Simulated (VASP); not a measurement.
# MoS2 (R3m) in VASP: settings compared

MoS2 is run at these levels: LDA, PBEsol, r2SCAN, PBE-based screened hybrid with 25 % exact exchange; tasks: relaxation of cell and atoms, single point.

All numbers are computed with VASP 6.6.1; they aren't measurements. Logs are shortened: lines on timing, memory, paths and dates and some standing lists are left out, and cuts for length are marked.

### Step 1. The cell of the first run

It takes space group R3m (No. 160, trigonal). The conventional cell has a = 3.160 Å, b = 3.160 Å, c = 18.450 Å, α = 90.00°, β = 90.00°, γ = 120.00°. Mo (site symmetry 3m) has 6 S at 2.39 Å and 6 Mo at 3.16 Å within 3.2 Å. S (site symmetry 3m) has 3 Mo at 2.39 Å and 7 S at 3.08 to 3.16 Å within 3.2 Å. S (site symmetry 3m) has 3 Mo at 2.39 Å and 7 S at 3.08 to 3.16 Å within 3.2 Å.

### Step 2. Relaxation of cell and atoms, LDA

Input file INCAR:

```
ALGO = Normal
EDIFF = 1E-6
EDIFFG = -0.01
ENCUT = 600
IBRION = 2
ISIF = 3
ISMEAR = -1
LASPH = T
LCHARG = F
LREAL = F
LWAVE = F
NELM = 60
NSW = 60
PREC = Accurate
SIGMA = 0.05
```

Input file KPOINTS:

```
k-points
0
Gamma
  10 10 10
```

Input file POSCAR:

```
MoS2
1.0
    1.5800000000      0.9122134253      6.1500000000
   -1.5800000000      0.9122134253      6.1500000000
    0.0000000000     -1.8244268506      6.1500000000
Mo S
1 2
Direct
    0.0000000000      0.0000000000      0.0000000000
    0.4170000000      0.4170000000      0.4170000000
    0.2500000000      0.2500000000      0.2500000000
```

Potentials or basis: VASP PAW LDA potentials, release 64 (Mo_sv, S).

Command:

```bash
cat potpaw_LDA.64/Mo_sv/POTCAR potpaw_LDA.64/S/POTCAR > POTCAR
mpirun -np 1 vasp_std > vasp.out
```

OUTCAR:

```text
EDIFF = 1E-6
   EDIFFG = -0.01
   ENCUT = 600
   IBRION = 2
   ISIF = 3
   ISMEAR = -1
   LASPH = T
   LREAL = F
   NELM = 60
   NSW = 60
   PREC = Accurate

 ion  position               nearest neighbor table
   1  0.000  0.000  0.000-   3 2.39   3 2.39   3 2.39   2 2.39   2 2.39   2 2.39
   2  0.417  0.417  0.417-   1 2.39   1 2.39   1 2.39
   3  0.250  0.250  0.250-   1 2.39   1 2.39   1 2.39

  LATTYP: Found a trigonal (rhomboedric) cell.
 ALAT       =     6.4149071181
 COS(alpha) =     0.8786713335

  Lattice vectors:

 A1 = (   1.5800000000,   0.9122134253,   6.1500000000)
 A2 = (  -1.5800000000,   0.9122134253,   6.1500000000)
 A3 = (   0.0000000000,  -1.8244268506,   6.1500000000)

Analysis of symmetry for initial positions (statically):
=====================================================================
 Subroutine PRICEL returns:
 Original cell was already a primitive cell.

 Routine SETGRP: Setting up the symmetry group for a
 trigonal (rhombohedral) supercell.

 Subroutine GETGRP returns: Found  6 space group operations
 (whereof  6 operations were pure point group operations)
 out of a pool of 12 trial point group operations.

The static configuration has the point symmetry C_3v.

Analysis of symmetry for dynamics (positions and initial velocities):
=====================================================================
 Subroutine PRICEL returns:
 Original cell was already a primitive cell.

 Routine SETGRP: Setting up the symmetry group for a
 trigonal (rhombohedral) supercell.

 Subroutine GETGRP returns: Found  6 space group operations
 (whereof  6 operations were pure point group operations)
 out of a pool of 12 trial point group operations.

The dynamic configuration has the point symmetry C_3v.

 Subroutine INISYM returns: Found  6 space group operations
 (whereof  6 operations are pure point group operations),
 and found     1 'primitive' translations

----------------------------------------------------------------------------------------

                                     Primitive cell

  volume of cell :      53.1839

  direct lattice vectors                    reciprocal lattice vectors
     1.580000000  0.912213425  6.150000000     0.316455696  0.182705781  0.054200542
    -1.580000000  0.912213425  6.150000000    -0.316455696  0.182705781  0.054200542
     0.000000000 -1.824426851  6.150000000     0.000000000 -0.365411563  0.054200542

  length of vectors
     6.414907118  6.414907118  6.414907118     0.369409406  0.369409406  0.369409406

  position of ions in fractional coordinates (direct lattice)
     0.000000000  0.000000000  0.000000000
     0.417000000  0.417000000  0.417000000
     0.250000000  0.250000000  0.250000000

  ion indices of the primitive-cell ions
   primitive index   ion index
                 1           1
                 2           2
                 3           3

----------------------------------------------------------------------------------------

 KPOINTS: k-points

Automatic generation of k-mesh.
 Grid dimensions read from file:
 generate k-points for:   10   10   10

 Generating k-lattice:

  Cartesian coordinates                     Fractional coordinates (reciprocal lattice)
     0.031645570  0.018270578  0.005420054     0.100000000  0.000000000  0.000000000
    -0.031645570  0.018270578  0.005420054     0.000000000  0.100000000  0.000000000
     0.000000000 -0.036541156  0.005420054     0.000000000  0.000000000  0.100000000

  Length of vectors
     0.036940941  0.036940941  0.036940941

  Shift w.r.t. Gamma in fractional coordinates (k-lattice)
     0.000000000  0.000000000  0.000000000

 Subroutine IBZKPT returns following result:
 ===========================================

 Found    116 irreducible k-points:

 Following reciprocal coordinates:
            Coordinates               Weight
  0.000000  0.000000  0.000000      1.000000
  0.100000 -0.000000  0.000000      6.000000
  0.200000 -0.000000  0.000000      6.000000
  0.300000 -0.000000 -0.000000      6.000000
  0.400000 -0.000000 -0.000000      6.000000
  0.500000 -0.000000 -0.000000      3.000000
[... 16 lines left out ...]
  0.300000  0.300000  0.000000      6.000000
  0.400000  0.300000  0.000000     12.000000
 [... further k-points ...]
   k-points           NKPTS =    116   k-points in BZ     NKDIM =    116   number of bands    NBANDS=     17
   number of dos      NEDOS =    301   number of ions     NIONS =      3
   total plane-waves  NPLWV = 157464
   dimension x,y,z NGX =    54 NGY =   54 NGZ =   54
   dimension x,y,z NGXF=   108 NGYF=  108 NGZF=  108
   ions per type =               1   2
   NGX,Y,Z   is equivalent  to a cutoff of  13.99, 13.99, 13.99 a.u.
   NGXF,Y,Z  is equivalent  to a cutoff of  27.99, 27.99, 27.99 a.u.
 SYSTEM =  unknown system
   PREC   = accura    normal or accurate (medium, high low for compatibility)
   ISTART =      0    job   : 0-new  1-cont  2-samecut
   ICHARG =      2    charge: 1-file 2-atom 10-const
   ISPIN  =      1    spin polarized calculation?
   LNONCOLLINEAR =      F non collinear calculations
   LSORBIT =      F    spin-orbit coupling
   LASPH  =      T    aspherical Exc in radial PAW
   ENCUT  =  600.0 eV  44.10 Ry    6.64 a.u.  12.81 12.81 12.81*2*pi/ulx,y,z
   NELM   =     60;   NELMIN=  2; NELMDL= -5     # of ELM steps
   EDIFF  = 0.1E-05   stopping-criterion for ELM
   LREAL  =      F    real-space projection
   EDIFFG = -.1E-01   stopping-criterion for IOM
   NSW    =     60    number of steps for IOM
   IBRION =      2    ionic relax: 0-MD 1-quasi-New 2-CG
   NFREE  =      1    steps in history (QN), initial steepest desc. (CG)
   ISIF   =      3    stress and relaxation
   ISYM   =      2    0-nonsym 1-usesym 2-fastsym
   POTIM  = 0.5000    time-step for ionic-motion
   TEBEG  =    0.0;   TEEND  =   0.0 temperature during run
   PSTRESS=    0.0 pullay stress
   NELECT =      26.0000    total number of electrons
   NUPDOWN=      -1.0000    fix difference up-down
   EMIN   =  10.00;   EMAX   =-10.00  energy-range for DOS
   EFERMI =   0.00;   METHOD = LEGACY
   ISMEAR =    -1;   SIGMA  =   0.05  broadening in eV -4-tet -1-fermi 0-gaus
   EFERMI_NEDOS =   21; number of points for ismear=-14 and -15
   IALGO  =     38    algorithm
   IMIX   =      4    mixing-type and parameters
     AMIX     =   0.40;   BMIX     =  1.00
     AMIX_MAG =   1.60;   BMIX_MAG =  1.00
  volume/ion in A,a.u.               =      17.73       119.63
  Fermi-wavevector in a.u.,A,eV,Ry     =   1.289652  2.437089 22.629252  1.663203
  Thomas-Fermi vector in A             =   2.421532
   LORBIT       =      0    0 simple, 1 ext, 2 COOP (PROOUT), +10 PAW based schemes
   GGA     = CA    functional components
   LHFCALC =     F    Hartree Fock is set to
   AEXX    =    0.0000 exact exchange contribution
   IVDW    =     0    specifies the selected vdW correction
   LEPSILON=     F    determine dielectric tensor
   LRPA    =     F    only Hartree local field effects (RPA)
 conjugate gradient relaxation of ions
 non-spin polarized calculation
  energy-cutoff  :      600.00
  volume of cell :       53.18
 maximum number of plane-waves:      1803
 NGX is ok and might be reduce to    54

--------------------------------------- Ionic step        1  -------------------------------------------

 number of electron      26.0000000 magnetization

 Free energy of the ion-electron system (eV)
  ---------------------------------------------------
  ext. energy  EPLUGINS =         0.00000000
  ---------------------------------------------------
  free energy    TOTEN  =       -24.46219311 eV

  energy without entropy =      -24.46219149  energy(sigma->0) =      -24.46219230

------------------------ aborting loop because EDIFF is reached ----------------------------------------

  FORCE on cell =-STRESS in cart. coord.  units (eV):
  Direction    XX          YY          ZZ          XY          YZ          ZX
  --------------------------------------------------------------------------------------
  -------------------------------------------------------------------------------------
  Total       -1.0337556     -1.0337556     -0.2202590      0.0000000      0.0000000     -0.0000000
  in kB      -31.1421470    -31.1421470     -6.6353573      0.0000000      0.0000000     -0.0000000
  external PRESSURE =     -22.9732171 kB  Pullay stress =       0.0000000 kB
[... 92 lines left out ...]
  FREE ENERGIE OF THE ION-ELECTRON SYSTEM (eV)
  ---------------------------------------------------
  free  energy   TOTEN  =       -24.4713373034 eV

  energy  without entropy=      -24.4713359964  energy(sigma->0) =      -24.47133665

[... ionic steps 4 to 13 ...]

--------------------------------------- Ionic step       14  -------------------------------------------

 number of electron      26.0000000 magnetization

------------------------ aborting loop because EDIFF is reached ----------------------------------------

  FORCE on cell =-STRESS in cart. coord.  units (eV):
  Direction    XX          YY          ZZ          XY          YZ          ZX
  --------------------------------------------------------------------------------------
  -------------------------------------------------------------------------------------
  Total        0.0069022      0.0069022      0.0328237      0.0000000      0.0000000      0.0000000
  in kB        0.2178293      0.2178293      1.0359029      0.0000000      0.0000000      0.0000000
  external PRESSURE =       0.4905205 kB  Pullay stress =       0.0000000 kB
[... 59 lines left out ...]
  energy  without entropy=      -24.4792900171  energy(sigma->0) =      -24.47929237

--------------------------------------- Ionic step       16  -------------------------------------------

 number of electron      26.0000000 magnetization

 Free energy of the ion-electron system (eV)
  ---------------------------------------------------
  ext. energy  EPLUGINS =         0.00000000
  ---------------------------------------------------
  free energy    TOTEN  =       -24.47936910 eV

  energy without entropy =      -24.47936434  energy(sigma->0) =      -24.47936672

 E-fermi :   8.5293     XC(G=0): -11.4133

 val. band max:        8.2004579070   @ k =   0.5000   0.5000   0.5000
 cond. band min:       8.9396240576   @ k =  -0.2000   0.2000   0.0000
 fundamental gap:      0.7391661506
 Fermi energy:         8.5293401200

 k-point     1 :       0.0000    0.0000    0.0000
  band No.  band energies     occupation
      1     -53.0536      2.00000
      2     -27.4463      2.00000
      3     -27.1589      2.00000
      4     -27.1589      2.00000
      5      -7.0890      2.00000
      6      -5.2105      2.00000
[... 9 lines left out ...]
     16      10.6518      0.00000
     17      10.6518      0.00000
[... 443 lines left out ...]
      1     -53.0130      2.00000
      2     -27.5206      2.00000
      3     -27.3687      2.00000
      4     -27.2658      2.00000
      5      -5.3296      2.00000
      6      -4.8263      2.00000
[... 9 lines left out ...]
     16      11.0305      0.00000
     17      11.8492      0.00000

 [... further k-points ...]
[... 5 lines left out ...]
  --------------------------------------------------------------------------------------
  -------------------------------------------------------------------------------------
  Total       -0.0050010     -0.0050010      0.0147975      0.0000000      0.0000000      0.0000000
  in kB       -0.1578878     -0.1578878      0.4671741      0.0000000      0.0000000      0.0000000
  external PRESSURE =       0.0504662 kB  Pullay stress =       0.0000000 kB
[... 18 lines left out ...]
  FREE ENERGIE OF THE ION-ELECTRON SYSTEM (eV)
  ---------------------------------------------------
  free  energy   TOTEN  =       -24.4793690984 eV

  energy  without entropy=      -24.4793643357  energy(sigma->0) =      -24.47936672

 reached required accuracy - stopping structural energy minimisation
```

Wall time 53 min (1 thread of Intel Xeon Platinum 8488C (Sapphire Rapids), shared host); peak memory 0.4 GiB.

What came out:

- Free energy: -24.4794 eV
- Relaxed volume: 16.92 Å³/atom
- Relaxed cell: a = 6.255 Å, b = 6.255 Å, c = 6.255 Å, α = 28.96°, β = 28.96°, γ = 28.96°
- Space group after relaxing (to 0.1 Å): R3m (No. 160)
- Energy gained by relaxing: 5.7 meV/atom
- Ionic steps: 16
- Pressure after relaxing: 0.0 GPa
- Largest force after relaxing: 0.004 eV/Å
- Band gap on the k mesh: 0.74 eV (least direct gap 2.05 eV)

Forces on the atoms (eV/Å):
```
Mo   0.000  0.000 -0.004
S    0.000  0.000  0.004
S    0.000  0.000 -0.001
```

The path:
| step | energy change (eV) | largest force (eV/Å) | pressure (GPa) | volume (Å³) |
| --- | --- | --- | --- | --- |
| 1 | 0.0000 | 0.0968 | -2.30 | 53.18 |
| 2 | 0.0000 | 0.5318 | 3.40 | 51.25 |
| 3 | -0.0091 | 0.2645 | 0.46 | 52.21 |
| 4 | -0.0111 | 0.0861 | -0.47 | 52.06 |
| 5 | -0.0120 | 0.0645 | -0.16 | 52.11 |
| 6 | -0.0127 | 0.0623 | -0.06 | 51.99 |
| 7 | -0.0137 | 0.1773 | 0.20 | 51.61 |
| 8 | -0.0140 | 0.1624 | 0.18 | 51.58 |
| 9 | -0.0148 | 0.1182 | 0.08 | 51.49 |
| 10 | -0.0160 | 0.0309 | -0.09 | 51.32 |
| 11 | -0.0166 | 0.1404 | -0.41 | 50.97 |
| 12 | -0.0167 | 0.0946 | -0.32 | 51.07 |
| 13 | -0.0170 | 0.0747 | -0.08 | 50.87 |
| 14 | -0.0171 | 0.0646 | 0.05 | 50.77 |
| 15 | -0.0171 | 0.0624 | 0.08 | 50.75 |
| 16 | -0.0172 | 0.0044 | 0.01 | 50.75 |

Final structure:
```
CELL_PARAMETERS angstrom
1.56400 0.90298 5.98901
-1.56400 0.90298 5.98901
0.00000 -1.80595 5.98901
ATOMIC_POSITIONS crystal
Mo 0.00009 0.00009 0.00009
S 0.41983 0.41983 0.41983
S 0.24708 0.24708 0.24708
```

A k mesh can miss the band edges. LDA usually gives volumes a few per cent too small.

[end of part 1 of 2]
